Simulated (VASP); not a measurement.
# GaAs (F-43m) in VASP: a series of runs, part 2 of 2

VASP 6.6.1. The steps go on from the part before.

## 3. Single point, PBE

This run uses another cell than the first one, of 23.70 Å³/atom.

INCAR reads:

```
PREC = Accurate
ENCUT = 500
EDIFF = 1E-6
ISMEAR = 0
SIGMA = 0.01
LREAL = F
LASPH = T
NELM = 120
ALGO = Normal
ISIF = 2
LWAVE = F
LCHARG = T
GGA = PE
LELF = T
LVHAR = T
NBANDS = 16
GGA_COMPAT = F
```

KPOINTS reads:

```
Automatic mesh
0
Gamma
  10 10 10
```

POSCAR reads:

```
GaAs
1.0
    0.0000000000      2.8725648276      2.8725648276
    2.8725648276      0.0000000000      2.8725648276
    2.8725648276      2.8725648276      0.0000000000
Ga As
1 1
Direct
    0.0000000000      0.0000000000      0.0000000000
    0.2500000000      0.2500000000      0.2500000000
```

Potentials or basis: VASP PAW PBE potentials, release 64 (Ga_d, As).

The run is started by

```bash
cat potpaw_PBE.64/Ga_d/POTCAR potpaw_PBE.64/As/POTCAR > POTCAR
mpirun -np 1 vasp_std > vasp.out
```

OUTCAR:

```text
PREC = Accurate
   ENCUT = 500
   EDIFF = 1E-6
   ISMEAR = 0
   LREAL = F
   LASPH = T
   NELM = 120
   ISIF = 2
   GGA = PE

 ion  position               nearest neighbor table
   1  0.000  0.000  0.000-   2 2.49   2 2.49   2 2.49   2 2.49
   2  0.250  0.250  0.250-   1 2.49   1 2.49   1 2.49   1 2.49

  LATTYP: Found a face centered cubic cell.
 ALAT       =     5.7451296552

  Lattice vectors:

 A1 = (   0.0000000000,   2.8725648276,   2.8725648276)
 A2 = (   2.8725648276,   0.0000000000,   2.8725648276)
 A3 = (   2.8725648276,   2.8725648276,   0.0000000000)

Analysis of symmetry for initial positions (statically):
=====================================================================
 Subroutine PRICEL returns:
 Original cell was already a primitive cell.

 Routine SETGRP: Setting up the symmetry group for a
 face centered cubic supercell.

 Subroutine GETGRP returns: Found 24 space group operations
 (whereof 24 operations were pure point group operations)
 out of a pool of 48 trial point group operations.

The static configuration has the point symmetry T_d .

Analysis of symmetry for dynamics (positions and initial velocities):
=====================================================================
 Subroutine PRICEL returns:
 Original cell was already a primitive cell.

 Routine SETGRP: Setting up the symmetry group for a
 face centered cubic supercell.

 Subroutine GETGRP returns: Found 24 space group operations
 (whereof 24 operations were pure point group operations)
 out of a pool of 48 trial point group operations.

The dynamic configuration has the point symmetry T_d .

 Subroutine INISYM returns: Found 24 space group operations
 (whereof 24 operations are pure point group operations),
 and found     1 'primitive' translations

----------------------------------------------------------------------------------------

                                     Primitive cell

  volume of cell :      47.4067

[... 108 lines left out ...]
     AMIX_MAG =   1.60;   BMIX_MAG =  1.00
  volume/ion in A,a.u.               =      23.70       159.96
  Fermi-wavevector in a.u.,A,eV,Ry     =   1.185457  2.240189 19.120382  1.405308
  Thomas-Fermi vector in A             =   2.321650
   LORBIT       =      0    0 simple, 1 ext, 2 COOP (PROOUT), +10 PAW based schemes
   GGA     = PE    functional components
   LHFCALC =     F    Hartree Fock is set to
   AEXX    =    0.0000 exact exchange contribution
   IVDW    =     0    specifies the selected vdW correction
   LEPSILON=     F    determine dielectric tensor
   LRPA    =     F    only Hartree local field effects (RPA)
 non-spin polarized calculation
 Gauss-broadening in eV      SIGMA  =   0.01
  energy-cutoff  :      500.00
  volume of cell :       47.41
 maximum number of plane-waves:      1243
 NGX is ok and might be reduce to    30

 number of electron      17.9999987 magnetization

 Free energy of the ion-electron system (eV)
  ---------------------------------------------------
  ext. energy  EPLUGINS =         0.00000000
  ---------------------------------------------------
  free energy    TOTEN  =        -8.27512864 eV

  energy without entropy =       -8.27512864  energy(sigma->0) =       -8.27512864

 E-fermi :   3.5621     XC(G=0):  -9.3734

 val. band max:        3.4907161704   @ k =   0.0000   0.0000   0.0000
 cond. band min:       3.6547577101   @ k =   0.0000   0.0000   0.0000
 fundamental gap:      0.1640415397
 Fermi energy:         3.5620610776

 k-point     1 :       0.0000    0.0000    0.0000
  band No.  band energies     occupation
      1     -11.2362      2.00000
      2     -11.2362      2.00000
      3     -11.2362      2.00000
      4     -11.1682      2.00000
      5     -11.1682      2.00000
      6      -8.8998      2.00000
[... 433 lines left out ...]
      3     -11.2045      2.00000
      4     -11.1825      2.00000
      5     -11.1600      2.00000
      6      -7.2921      2.00000
[... 8 lines left out ...]
     15      15.5565      0.00000
     16      15.9871      0.00000

 [... further k-points ...]

------------------------ aborting loop because EDIFF is reached ----------------------------------------

  FORCE on cell =-STRESS in cart. coord.  units (eV):
  Direction    XX          YY          ZZ          XY          YZ          ZX
  --------------------------------------------------------------------------------------
  -------------------------------------------------------------------------------------
  Total        0.0433713      0.0433713      0.0433713      0.0000000      0.0000000     -0.0000000
  in kB        1.4657959      1.4657959      1.4657959      0.0000000      0.0000000     -0.0000000
  external PRESSURE =       1.4657959 kB  Pullay stress =       0.0000000 kB

 VOLUME and BASIS-vectors are now :
 -----------------------------------------------------------------------------
  energy-cutoff  :      500.00
  volume of cell :       47.41
      direct lattice vectors                 reciprocal lattice vectors
     0.000000000  2.872564828  2.872564828    -0.174060476  0.174060476  0.174060476
     2.872564828  0.000000000  2.872564828     0.174060476 -0.174060476  0.174060476
     2.872564828  2.872564828  0.000000000     0.174060476  0.174060476 -0.174060476

 POSITION                                       TOTAL-FORCE (eV/Angst)
 -----------------------------------------------------------------------------------
      0.00000      0.00000      0.00000         0.000000      0.000000      0.000000
      1.43628      1.43628      1.43628        -0.000000     -0.000000     -0.000000
 -----------------------------------------------------------------------------------
    total drift:                                0.000000      0.000000      0.000000

  FREE ENERGIE OF THE ION-ELECTRON SYSTEM (eV)
  ---------------------------------------------------
  free  energy   TOTEN  =        -8.2751286386 eV

  energy  without entropy=       -8.2751286386  energy(sigma->0) =       -8.27512864
```

stdout:

```text
POSCAR found type information on POSCAR GaAs
 POSCAR found :  2 types and       2 ions
 scaLAPACK will be used
 LDA part: xc-table for (Slater+PW92), standard interpolation
 POSCAR, INCAR and KPOINTS ok, starting setup
 FFT: planning ... GRIDC
 FFT: planning ... GRID_SOFT
 FFT: planning ... GRID
 WAVECAR not read
 entering main loop
```

Wall time 30 s (1 thread of Intel Xeon 8481C, shared host); peak memory 0.19 GiB.

What came out:

| Property | Result |
| --- | --- |
| Free energy | -8.2751 eV |
| Pressure | 0.1 GPa |
| Band gap on the k mesh | 0.16 eV |

Levels at points of the mesh, in eV from the valence-band top:
```csv
k point,band 5,band 6,band 7,band 8,band 9,band 10,band 11,band 12,band 13,band 14
"(0.00, 0.00, 0.00)",-14.66,-12.39,0.00,0.00,0.00,0.16,3.72,3.72,3.72,7.44
"(0.50, 0.00, 0.00)",-14.66,-10.77,-6.38,-1.07,-1.07,0.87,4.62,4.62,7.70,10.04
"(0.50, 0.50, 0.00)",-14.65,-10.09,-6.60,-2.51,-2.51,1.55,1.67,9.79,9.79,10.55
```

Caveat: semilocal functionals underestimate gaps, and a narrow one can read as zero.
